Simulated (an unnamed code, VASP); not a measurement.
**NaB6: VASP beside the unnamed code**

File INCAR:

```
SYSTEM = NaB6
PREC     = Accurate       ! precision mode
ENCUT    = 600            ! plane-wave cutoff, eV
EDIFF    = 1E-7           ! SCF threshold, eV
ISMEAR   = 0              ! smearing method
SIGMA    = 0.1            ! smearing width, eV
LREAL    = .False.        ! projectors in reciprocal space
LASPH    = .True.         ! aspherical terms in the spheres
NELM     = 100            ! most SCF steps
ALGO     = Fast           ! electronic algorithm
ISIF     = 3              ! what is computed and relaxed
LWAVE    = .False.        ! write WAVECAR
LCHARG   = .False.        ! write CHGCAR
GGA      = PE             ! functional
IBRION   = 2              ! ionic algorithm
NSW      = 100            ! ionic steps
EDIFFG   = -0.01          ! ionic threshold
```

Contents of KPOINTS:

```
regular mesh
0
Gamma
  12 12 12
  0 0 0
```

File POSCAR:

```
NaB6
1.0
    2.2639818190      1.3071105126      2.9567658097
   -2.2639818190      1.3071105126      2.9567658097
    0.0000000000     -2.6142210252      2.9567658097
Na B
1 6
Direct
    0.0000000000      0.0000000000      0.0000000000
    0.9463139069      0.3777631964      0.3777631964
    0.6222368036      0.0536860931      0.6222368036
    0.6222368036      0.6222368036      0.0536860931
    0.3777631964      0.9463139069      0.3777631964
    0.0536860931      0.6222368036      0.6222368036
    0.3777631964      0.3777631964      0.9463139069
```

Input for the unnamed code:

```yaml
crystal:
  lattice:
    - [2.263981819, 1.3071105126, 2.9567658097]
    - [-2.263981819, 1.3071105126, 2.9567658097]
    - [0.0, -2.6142210252, 2.9567658097]
  atoms:
    - { symbol: Na, position: [0.0, 0.0, 0.0] }
    - { symbol: B, position: [0.9463139069, 0.3777631964, 0.3777631964] }
    - { symbol: B, position: [0.6222368036, 0.0536860931, 0.6222368036] }
    - { symbol: B, position: [0.6222368036, 0.6222368036, 0.0536860931] }
    - { symbol: B, position: [0.3777631964, 0.9463139069, 0.3777631964] }
    - { symbol: B, position: [0.0536860931, 0.6222368036, 0.6222368036] }
    - { symbol: B, position: [0.3777631964, 0.3777631964, 0.9463139069] }
basis:
  ecutwfc: 420
kpoints:
  mp_grid: { grid: [12, 12, 12] }
hamiltonian:
  xc: pbe
scf:
  occupations: { method: gaussian, width: 0.1 }
output:
  forces: true
  stress: true
  eigenvalues: true
  write_density: true
  write_potential: true
  elf: true
  volumetric_format: npy
relax:
  adjacent_minimum: "off"
  f_tol: 0.01
  max_steps: 80
  cell: { stress_tol: 0.05 }
```

Alike in both runs: task relaxation of cell and atoms; functional PBE; k mesh 12 × 12 × 12; occupations gaussian, width 0.1 eV; no spin polarisation.

|  | VASP | unnamed code |
| --- | --- | --- |
| version | VASP 6.6.1 | unnamed code |
| potentials or method | VASP PAW PBE potentials, release 64 (Na_pv, B) | scalar-relativistic, plane waves, PAW |
| plane-wave cutoff (eV) | 600 | 420 |
| valence electrons in the cell | 25 | 27 |

|  | VASP | unnamed code | unnamed code less VASP |
| --- | --- | --- | --- |
| gap on the k mesh at the Fermi level, each at its own relaxed structure (eV) | none | none | - |
| relaxed volume (Å³/atom) | 7.52 | 7.50 | -0.014 |
| relaxed length of the cell vector where the two differ most in proportion (Å) | 3.948 | 3.945 | -0.0026 |

A gap of «none» marks a metal or a gap that the smearing closes. VASP's potentials hold 25 valence electrons a cell and the unnamed code's 27, so a difference there can come from the potentials and not from the codes.

Run times:

|  | VASP | unnamed code |
| --- | --- | --- |
| wall time | not given | 74 s |
| run on | 1 core | 1 thread |
| processor | AMD EPYC 9755 | Arm Neoverse V1 |
| launch command | `mpirun -np 1 vasp_std > vasp.out` | `dft run input.yaml --threads 1 --pin off --max-ram 2560MiB --backend cpu --events-out ev --progress --plain --runs-dir out` |

Each run was timed once on a host shared with other jobs, which can slow it. The unnamed code's time covers its whole relaxation, of 6 steps. The unnamed code was a development build. These times show the scale of the cost.
